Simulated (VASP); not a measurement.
# AlIn2B2As in VASP: notebook

AlIn2B2As is run at these levels: PBE; tasks: single point.

Everything below comes from runs of VASP 6.6.1. Logs are shortened: lines on timing, memory, paths and dates and some standing lists are left out, and cuts for length are marked.

## 1. The cell of the first run

It takes space group P4/mmm (No. 123, tetragonal). Conventional cell: a = 5.406 Å, b = 5.406 Å, c = 4.387 Å, α = 90.00°, β = 90.00°, γ = 90.00°. Within 2.9 Å of Al (site symmetry 4/mmm) lie 2 As at 2.19 Å and 4 In at 2.70 Å. In (site symmetry mmm) has 2 Al at 2.70 Å and 6 B at 2.70 to 3.48 Å and 4 As at 3.48 Å within 3.6 Å. Within 2.9 Å of B (site symmetry 4/mmm) lie 2 B at 2.19 Å. B (site symmetry 4/mmm) has 2 B at 2.19 Å and 4 In at 2.70 Å within 2.9 Å. Within 2.9 Å of As (site symmetry 4/mmm) lie 2 Al at 2.19 Å.

The cell was generated, and may not be a known phase.

## 2. Single point, PBE

Contents of INCAR:

```
SYSTEM = AlIn2B2As
PREC = Accurate
ENCUT = 500
EDIFF = 1E-6
ISMEAR = 0
SIGMA = 0.2
LREAL = .False.
LASPH = .True.
NELM = 120
ALGO = Normal
ISIF = 2
LWAVE = .False.
LCHARG = .False.
GGA = PE
NBANDS = 29
GGA_COMPAT = .False.
```

Contents of KPOINTS:

```
Automatic mesh
0
Gamma
  4 4 3
  0 0 0
```

Contents of POSCAR:

```
AlIn2B2As
1.0
    5.4063581746      0.0000000000      0.0000000000
    0.0000000000      5.4063581746      0.0000000000
    0.0000000000      0.0000000000      4.3866078282
Al In B As
1 2 2 1
Direct
    0.0000000000      0.0000000000      0.0000000000
    0.0000000000      0.5000000000      0.0000000000
    0.5000000000      0.0000000000      0.0000000000
    0.5000000000      0.5000000000      0.5000000000
    0.5000000000      0.5000000000      0.0000000000
    0.0000000000      0.0000000000      0.5000000000
```

Potentials or basis: VASP PAW PBE potentials, release 64 (Al, In_d, B, As).

The run is started by

```
> cat potpaw_PBE.64/Al/POTCAR potpaw_PBE.64/In_d/POTCAR potpaw_PBE.64/B/POTCAR potpaw_PBE.64/As/POTCAR > POTCAR
> mpirun -np 1 vasp_std > vasp.out
```

OUTCAR:

```text
SYSTEM = AlIn2B2As
   PREC = Accurate
   ENCUT = 500
   EDIFF = 1E-6
   ISMEAR = 0
   LREAL = .False.
   LASPH = .True.
   NELM = 120
   ISIF = 2
   GGA = PE

 ion  position               nearest neighbor table
   1  0.000  0.000  0.000-   6 2.19   6 2.19   2 2.70   3 2.70   2 2.70   3 2.70
   2  0.000  0.500  0.000-   1 2.70   5 2.70   1 2.70   5 2.70   3 3.82   3 3.82   3 3.82   3 3.82

   3  0.500  0.000  0.000-   1 2.70   5 2.70   5 2.70   1 2.70   2 3.82   2 3.82   2 3.82   2 3.82

   4  0.500  0.500  0.500-
   5  0.500  0.500  0.000-   2 2.70   3 2.70   3 2.70   2 2.70
   6  0.000  0.000  0.500-   1 2.19   1 2.19

  LATTYP: Found a simple tetragonal cell.
 ALAT       =     5.4063581746
 C/A-ratio  =     0.8113794326

  Lattice vectors:

 A1 = (   5.4063581746,   0.0000000000,   0.0000000000)
 A2 = (   0.0000000000,   5.4063581746,   0.0000000000)
 A3 = (   0.0000000000,   0.0000000000,   4.3866078282)

Analysis of symmetry for initial positions (statically):
=====================================================================
 Subroutine PRICEL returns:
 Original cell was already a primitive cell.

 Routine SETGRP: Setting up the symmetry group for a
 simple tetragonal supercell.

 Subroutine GETGRP returns: Found 16 space group operations
 (whereof 16 operations were pure point group operations)
 out of a pool of 16 trial point group operations.

The static configuration has the point symmetry D_4h.

Analysis of symmetry for dynamics (positions and initial velocities):
=====================================================================
 Subroutine PRICEL returns:
 Original cell was already a primitive cell.

 Routine SETGRP: Setting up the symmetry group for a
 simple tetragonal supercell.

 Subroutine GETGRP returns: Found 16 space group operations
 (whereof 16 operations were pure point group operations)
 out of a pool of 16 trial point group operations.

The dynamic configuration has the point symmetry D_4h.

 Subroutine INISYM returns: Found 16 space group operations
 (whereof 16 operations are pure point group operations),
 and found     1 'primitive' translations

----------------------------------------------------------------------------------------

                                     Primitive cell

  volume of cell :     128.2149

  direct lattice vectors                    reciprocal lattice vectors
     5.406358175  0.000000000  0.000000000     0.184967397  0.000000000  0.000000000
     0.000000000  5.406358175  0.000000000     0.000000000  0.184967397  0.000000000
     0.000000000  0.000000000  4.386607828     0.000000000  0.000000000  0.227966584

  length of vectors
     5.406358175  5.406358175  4.386607828     0.184967397  0.184967397  0.227966584

  position of ions in fractional coordinates (direct lattice)
     0.000000000  0.000000000  0.000000000
     0.000000000  0.500000000  0.000000000
     0.500000000  0.000000000  0.000000000
     0.500000000  0.500000000  0.500000000
     0.500000000  0.500000000  0.000000000
     0.000000000  0.000000000  0.500000000

  ion indices of the primitive-cell ions
   primitive index   ion index
                 1           1
                 2           2
                 3           3
                 4           4
                 5           5
                 6           6

----------------------------------------------------------------------------------------

 KPOINTS: Automatic mesh

Automatic generation of k-mesh.
 Grid dimensions read from file:
 generate k-points for:    4    4    3

 Generating k-lattice:

  Cartesian coordinates                     Fractional coordinates (reciprocal lattice)
     0.046241849  0.000000000  0.000000000     0.250000000  0.000000000  0.000000000
     0.000000000  0.046241849  0.000000000     0.000000000  0.250000000  0.000000000
     0.000000000  0.000000000  0.075988861     0.000000000  0.000000000  0.333333333

  Length of vectors
     0.046241849  0.046241849  0.075988861

  Shift w.r.t. Gamma in fractional coordinates (k-lattice)
     0.000000000  0.000000000  0.000000000

 Subroutine IBZKPT returns following result:
 ===========================================

 Found     12 irreducible k-points:

 Following reciprocal coordinates:
            Coordinates               Weight
  0.000000  0.000000  0.000000      1.000000
  0.250000  0.000000  0.000000      4.000000
  0.500000  0.000000  0.000000      2.000000
  0.250000  0.250000  0.000000      4.000000
  0.500000  0.250000  0.000000      4.000000
  0.500000  0.500000  0.000000      1.000000
  0.000000  0.000000  0.333333      2.000000
  0.250000  0.000000  0.333333      8.000000
  0.500000  0.000000  0.333333      4.000000
  0.250000  0.250000  0.333333      8.000000
  0.500000  0.250000  0.333333      8.000000
  0.500000  0.500000  0.333333      2.000000
   k-points           NKPTS =     12   k-points in BZ     NKDIM =     12   number of bands    NBANDS=     29
   number of dos      NEDOS =    301   number of ions     NIONS =      6
   total plane-waves  NPLWV =  51200
   dimension x,y,z NGX =    40 NGY =   40 NGZ =   32
   dimension x,y,z NGXF=    80 NGYF=   80 NGZF=   64
   ions per type =               1   2   2   1
   NGX,Y,Z   is equivalent  to a cutoff of  12.30, 12.30, 12.13 a.u.
   NGXF,Y,Z  is equivalent  to a cutoff of  24.60, 24.60, 24.26 a.u.
 SYSTEM =  AlIn2B2As
   PREC   = accura    normal or accurate (medium, high low for compatibility)
   ISTART =      0    job   : 0-new  1-cont  2-samecut
   ICHARG =      2    charge: 1-file 2-atom 10-const
   ISPIN  =      1    spin polarized calculation?
   LNONCOLLINEAR =      F non collinear calculations
   LSORBIT =      F    spin-orbit coupling
   LASPH  =      T    aspherical Exc in radial PAW
   ENCUT  =  500.0 eV  36.75 Ry    6.06 a.u.   9.86  9.86  8.00*2*pi/ulx,y,z
   NELM   =    120;   NELMIN=  2; NELMDL= -5     # of ELM steps
   EDIFF  = 0.1E-05   stopping-criterion for ELM
   LREAL  =      F    real-space projection
   EDIFFG = 0.1E-04   stopping-criterion for IOM
   NSW    =      0    number of steps for IOM
   IBRION =     -1    ionic relax: 0-MD 1-quasi-New 2-CG
   NFREE  =      0    steps in history (QN), initial steepest desc. (CG)
   ISIF   =      2    stress and relaxation
   ISYM   =      2    0-nonsym 1-usesym 2-fastsym
   POTIM  = 0.5000    time-step for ionic-motion
   TEBEG  =    0.0;   TEEND  =   0.0 temperature during run
   PSTRESS=    0.0 pullay stress
   NELECT =      40.0000    total number of electrons
   NUPDOWN=      -1.0000    fix difference up-down
   EMIN   =  10.00;   EMAX   =-10.00  energy-range for DOS
   EFERMI =   0.00;   METHOD = LEGACY
   ISMEAR =     0;   SIGMA  =   0.20  broadening in eV -4-tet -1-fermi 0-gaus
   EFERMI_NEDOS =   21; number of points for ismear=-14 and -15
   IALGO  =     38    algorithm
   IMIX   =      4    mixing-type and parameters
     AMIX     =   0.40;   BMIX     =  1.00
     AMIX_MAG =   1.60;   BMIX_MAG =  1.00
  volume/ion in A,a.u.               =      21.37       144.21
  Fermi-wavevector in a.u.,A,eV,Ry     =   1.110321  2.098203 16.773445  1.232813
  Thomas-Fermi vector in A             =   2.246872
   LORBIT       =      0    0 simple, 1 ext, 2 COOP (PROOUT), +10 PAW based schemes
   GGA     = PE    functional components
   LHFCALC =     F    Hartree Fock is set to
   AEXX    =    0.0000 exact exchange contribution
   IVDW    =     0    specifies the selected vdW correction
   LEPSILON=     F    determine dielectric tensor
   LRPA    =     F    only Hartree local field effects (RPA)
 non-spin polarized calculation
 Gauss-broadening in eV      SIGMA  =   0.20
  energy-cutoff  :      500.00
  volume of cell :      128.21
 maximum number of plane-waves:      3268
 NGX is ok and might be reduce to    40

 number of electron      39.9999984 magnetization

 Free energy of the ion-electron system (eV)
  ---------------------------------------------------
  ext. energy  EPLUGINS =         0.00000000
  ---------------------------------------------------
  free energy    TOTEN  =       -19.82915928 eV

  energy without entropy =      -19.76176146  energy(sigma->0) =      -19.79546037

 E-fermi :   4.6439     XC(G=0):  -9.5138

 val. band max:        4.6115853857   @ k =   0.5000   0.0000   0.3333
 cond. band min:       4.6475057610   @ k =   0.5000   0.0000   0.3333
 fundamental gap:      0.0359203752
 Fermi energy:         4.6438854654

 k-point     1 :       0.0000    0.0000    0.0000
  band No.  band energies     occupation
      1      -9.8894      2.00000
      2      -9.7121      2.00000
      3      -9.6831      2.00000
      4      -9.6707      2.00000
      5      -9.6638      2.00000
      6      -9.6638      2.00000
[... 21 lines left out ...]
     28       9.3732      0.00000
     29       9.6518      0.00000

 k-point     2 :       0.2500    0.0000    0.0000
  band No.  band energies     occupation
      1      -9.8543      2.00000
      2      -9.7277      2.00000
      3      -9.6646      2.00000
      4      -9.6645      2.00000
      5      -9.6624      2.00000
      6      -9.6473      2.00000
[... 21 lines left out ...]
     28       9.1266      0.00000
     29      10.2005      0.00000

 k-point     3 :       0.5000    0.0000    0.0000
  band No.  band energies     occupation
      1      -9.7986      2.00000
      2      -9.7634      2.00000
      3      -9.6654      2.00000
      4      -9.6609      2.00000
      5      -9.6226      2.00000
      6      -9.6179      2.00000
[... 21 lines left out ...]
     28       8.9001      0.00000
     29      10.2436      0.00000

 k-point     4 :       0.2500    0.2500    0.0000
  band No.  band energies     occupation
      1      -9.8276      2.00000
      2      -9.7398      2.00000
      3      -9.6773      2.00000
      4      -9.6612      2.00000
      5      -9.6503      2.00000
      6      -9.6177      2.00000
[... 213 lines left out ...]
     28       9.5581      0.00000
     29      10.8338      0.00000

 k-point    11 :       0.5000    0.2500    0.3333
  band No.  band energies     occupation
      1      -9.7741      2.00000
      2      -9.7605      2.00000
      3      -9.7140      2.00000
      4      -9.6520      2.00000
      5      -9.6230      2.00000
      6      -9.6203      2.00000
[... 21 lines left out ...]
     28       9.5045      0.00000
     29      10.4900      0.00000

 k-point    12 :       0.5000    0.5000    0.3333
  band No.  band energies     occupation
      1      -9.7657      2.00000
      2      -9.7657      2.00000
      3      -9.7304      2.00000
      4      -9.6435      2.00000
      5      -9.6273      2.00000
      6      -9.6273      2.00000
[... 21 lines left out ...]
     28       9.3983      0.00000
     29      10.0819      0.00000

------------------------ aborting loop because EDIFF is reached ----------------------------------------

  FORCE on cell =-STRESS in cart. coord.  units (eV):
  Direction    XX          YY          ZZ          XY          YZ          ZX
  --------------------------------------------------------------------------------------
  -------------------------------------------------------------------------------------
  Total        0.4284848      0.4284848      0.3146909      0.0000000      0.0000000      0.0000000
  in kB        5.3543600      5.3543600      3.9323881      0.0000000      0.0000000      0.0000000
  external PRESSURE =       4.8803694 kB  Pullay stress =       0.0000000 kB

 VOLUME and BASIS-vectors are now :
 -----------------------------------------------------------------------------
  energy-cutoff  :      500.00
  volume of cell :      128.21
      direct lattice vectors                 reciprocal lattice vectors
     5.406358175  0.000000000  0.000000000     0.184967397  0.000000000  0.000000000
     0.000000000  5.406358175  0.000000000     0.000000000  0.184967397  0.000000000
     0.000000000  0.000000000  4.386607828     0.000000000  0.000000000  0.227966584

 POSITION                                       TOTAL-FORCE (eV/Angst)
 -----------------------------------------------------------------------------------
      0.00000      0.00000      0.00000         0.000000      0.000000      0.000000
      0.00000      2.70318      0.00000         0.000000      0.000000      0.000000
      2.70318      0.00000      0.00000         0.000000      0.000000      0.000000
      2.70318      2.70318      2.19330         0.000000      0.000000      0.000000
      2.70318      2.70318      0.00000         0.000000      0.000000      0.000000
      0.00000      0.00000      2.19330         0.000000      0.000000      0.000000
 -----------------------------------------------------------------------------------
    total drift:                               -0.000000      0.000000     -0.000000

  FREE ENERGIE OF THE ION-ELECTRON SYSTEM (eV)
  ---------------------------------------------------
  free  energy   TOTEN  =       -19.8291592802 eV

  energy  without entropy=      -19.7617614617  energy(sigma->0) =      -19.79546037
```

It used 50 s of CPU time on 1 thread of Intel Xeon 8481C, with other jobs on the host.

What came out:

| Quantity | Value |
| --- | --- |
| Free energy | -19.8292 eV |
| Pressure | 0.5 GPa |
| Band gap on the k mesh | zero (bands 20 and 21 overlap by 1.45 eV) |

Caveat: the k points lie up to 0.48 Å⁻¹ apart, too coarse for converged energies and pressures of a metal; spin-orbit coupling is left out, which moves the levels of the heavy elements.

## 3. Single point, PBE

This run uses another cell than the first one, of 18.50 Å³/atom.

Contents of INCAR:

```
PREC = Accurate
ENCUT = 500
EDIFF = 1E-6
ISMEAR = 0
SIGMA = 0.2
LREAL = False
LASPH = True
NELM = 120
ALGO = Normal
ISIF = 2
LWAVE = False
LCHARG = False
GGA = PE
NBANDS = 29
GGA_COMPAT = False
```

Contents of KPOINTS:

```
regular mesh
0
Gamma
  3 3 4
```

Contents of POSCAR:

```
AlIn2B2As
1.0
    5.2596695961      0.0000000000      0.0000000000
    0.0000000000      5.2596695961      0.0000000000
    0.0000000000      0.0000000000      4.0129304730
Al In B As
1 2 2 1
Direct
    0.0000000000      0.0000000000     -0.0215613055
    0.5000000000      0.0000000000      0.4759586105
    0.0000000000      0.5000000000      0.4759586105
    0.0000000000      0.0000000000      0.4785217834
    0.5000000000      0.5000000000      1.4607265337
    0.5000000000      0.5000000000      0.9612177375
```

Potentials or basis: VASP PAW PBE potentials, release 64 (Al, In_d, B, As).

The run is started by

```
> cat potpaw_PBE.64/Al/POTCAR potpaw_PBE.64/In_d/POTCAR potpaw_PBE.64/B/POTCAR potpaw_PBE.64/As/POTCAR > POTCAR
> mpirun -np 1 vasp_std > vasp.out
```

It took 25 s on 1 thread of Intel Xeon 8481C, shared host; peak memory 0.22 GiB.

It converged, with:

```
Free energy            : -22.5671 eV
Pressure               : -0.2 GPa
Largest force          : 0.030 eV/Å
Band gap on the k mesh : zero (bands 20 and 21 overlap by 1.63 eV)
```

Forces in eV/Å, atoms in the order of the input:
```
Al   0.000  0.000 -0.015
In   0.000  0.000 -0.011
In   0.000  0.000 -0.011
B    0.000  0.000 -0.018
B    0.000  0.000  0.030
As   0.000  0.000  0.025
```

Stress tensor (GPa, compression positive):
```
-0.31  0.00  0.00
 0.00 -0.31  0.00
 0.00  0.00  0.12
```

Levels at points of the mesh, in eV from the Fermi level:
```tsv
k point	band 18	band 19	band 20	band 21	band 22	band 23
(0.00, 0.00, 0.00)	-2.67	-2.09	-2.09	-0.93	1.87	2.36
(0.00, 0.00, 0.50)	-2.19	-2.19	-0.77	-0.77	-0.18	-0.09
```

Caveat: the k points lie up to 0.40 Å⁻¹ apart, too coarse for converged energies and pressures of a metal; spin-orbit coupling is left out, which moves the levels of the heavy elements.

## 4. Single point, PBE

This run uses another cell than the first one, of 22.28 Å³/atom.

Contents of INCAR:

```
SYSTEM = AlIn2B2As
PREC     = Accurate       ! precision mode
ENCUT    = 500            ! plane-wave cutoff, eV
EDIFF    = 1E-6           ! SCF threshold, eV
ISMEAR   = 0              ! smearing method
SIGMA    = 0.2            ! smearing width, eV
LREAL    = .FALSE.        ! projectors in reciprocal space
LASPH    = .TRUE.         ! aspherical terms in the spheres
NELM     = 120            ! most SCF steps
ALGO     = Normal         ! electronic algorithm
ISIF     = 2              ! what is computed and relaxed
LWAVE    = .FALSE.        ! write WAVECAR
LCHARG   = .TRUE.         ! write CHGCAR
GGA      = PE             ! functional
LELF     = .TRUE.         ! ELF
LVHAR    = .TRUE.       
NBANDS   = 29             ! bands
GGA_COMPAT= .FALSE.
```

Contents of KPOINTS:

```
regular mesh
0
G
  4 4 3
  0 0 0
```

Contents of POSCAR:

```
AlIn2B2As
1.0
    5.3830059514      0.0000000000      0.0000000000
    0.0000000000      5.3830059514      0.0000000000
    0.0000000000      0.0000000000      4.6138625143
Al In B As
1 2 2 1
Direct
    0.0000000000      0.0000000000      0.0000000000
    0.0000000000      0.5000000000      0.5000000000
    0.5000000000      0.0000000000      0.5000000000
    0.5000000000      0.5000000000      0.1782025328
    0.5000000000      0.5000000000      0.8217974672
    0.0000000000      0.0000000000      0.5000000000
```

The run is started by

```
> cat potpaw_PBE.64/Al/POTCAR potpaw_PBE.64/In_d/POTCAR potpaw_PBE.64/B/POTCAR potpaw_PBE.64/As/POTCAR > POTCAR
> mpirun -np 1 vasp_std > vasp.out
```

Run time: 39 s. Hardware: 1 thread of Intel Xeon 8481C, shared host; peak memory 0.25 GiB.

The run converged. Its results:

| Quantity | Value |
| --- | --- |
| Free energy | -20.2047 eV |
| Pressure | 0.0 GPa |
| Largest force | 0.013 eV/Å |
| Band gap on the k mesh | zero (bands 20 and 21 overlap by 2.10 eV) |

Forces in eV/Å, atoms in the order of the input:
```
Al   0.000  0.000  0.000
In   0.000  0.000  0.000
In   0.000  0.000  0.000
B    0.000  0.000  0.013
B    0.000  0.000 -0.013
As   0.000  0.000  0.000
```

Stress tensor (GPa, compression positive):
```
-0.06  0.00  0.00
 0.00 -0.06  0.00
 0.00  0.00  0.20
```

Levels at points of the mesh, in eV from the Fermi level:
```tsv
k point	band 18	band 19	band 20	band 21	band 22	band 23
(0.00, 0.00, 0.00)	-1.98	-1.51	-1.06	-1.06	0.40	3.29
(0.50, 0.00, 0.00)	-1.90	-1.72	-1.61	1.13	1.75	2.32
(0.50, 0.50, 0.00)	-1.19	-0.28	-0.28	1.14	1.14	2.24
```

Caveat: the k points lie up to 0.45 Å⁻¹ apart, too coarse for converged energies and pressures of a metal; spin-orbit coupling is left out, which moves the levels of the heavy elements.

[end of part 1 of 2]

The gap in the log of VASP goes by the Fermi energy; the results here count the filled bands.